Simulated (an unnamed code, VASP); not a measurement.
## Two plane-wave programs on Pd

Contents of INCAR:

```
PREC = Accurate
ENCUT = 600
EDIFF = 1E-6
ISMEAR = -1
SIGMA = 0.15
LREAL = F
LASPH = T
NELM = 80
ALGO = Normal
ISIF = 3
LWAVE = F
LCHARG = F
GGA = CA
IBRION = 2
NSW = 80
EDIFFG = -0.001
```

The input KPOINTS:

```
Automatic mesh
0
Gamma
  16 16 16
```

File POSCAR:

```
Pd
1.0
    0.0000000000      1.9199738926      1.9199738926
    1.9199738926      0.0000000000      1.9199738926
    1.9199738926      1.9199738926      0.0000000000
Pd
1
Direct
    0.0000000000      0.0000000000      0.0000000000
```

Input for the unnamed code:

```yaml
crystal:
  lattice:
    - [0.0, 1.9199738926, 1.9199738926]
    - [1.9199738926, 0.0, 1.9199738926]
    - [1.9199738926, 1.9199738926, 0.0]
  atoms:
    - { symbol: Pd, position: [0.0, 0.0, 0.0] }
basis:
  ecutwfc: 420
kpoints:
  mp_grid: { grid: [16, 16, 16] }
hamiltonian:
  xc: lda
  pseudopotentials: { kind: paw, paw: { folder: soft_1 } }
scf:
  occupations: { method: fermi_dirac, width: 0.15 }
output:
  forces: true
  stress: true
  eigenvalues: true
relax:
  adjacent_minimum: "off"
  f_tol: 0.001
  max_steps: 60
  cell: { stress_tol: 0.01 }
```

Alike in both runs: task relaxation of cell and atoms; functional LDA; k mesh 16 × 16 × 16; occupations fermi-dirac, width 0.15 eV; no spin polarisation.

|  | VASP | unnamed code |
| --- | --- | --- |
| version | VASP 6.6.1 | unnamed code |
| potentials or method | VASP PAW LDA potentials, release 64 (Pd), cutoff 600 eV | scalar-relativistic, plane waves, PAW |
| valence electrons in the cell | 10 | 18 |

|  | VASP | unnamed code | unnamed code less VASP |
| --- | --- | --- | --- |
| gap on the k mesh at the Fermi level, each at its own relaxed structure (eV) | none | none | - |
| relaxed volume (Å³/atom) | 14.22 | 14.20 | -0.017 |
| relaxed cell length with the largest relative difference (Å) | 2.719 | 2.718 | -0.0011 |

LDA's correlation is that of Perdew and Zunger in VASP and of Perdew and Wang (1992) in the unnamed code. A gap of «none» marks a metal or a gap that the smearing closes. VASP's potentials hold 10 valence electrons a cell and the unnamed code's 18, so a difference there can come from the potentials and not from the codes.

Time and hardware:

- unnamed code: 1.8 s of wall time on 4 threads of an Arm Neoverse V2, started by `dft run input.yaml --threads 4 --pin off --max-ram 10240MiB --backend cpu --events-out ev --progress --plain --runs-dir out`.

Each run was timed once on a shared host, so it is rough. The unnamed code's time covers its whole relaxation, of 4 steps. The unnamed code was a development build. These times show the scale of the cost.
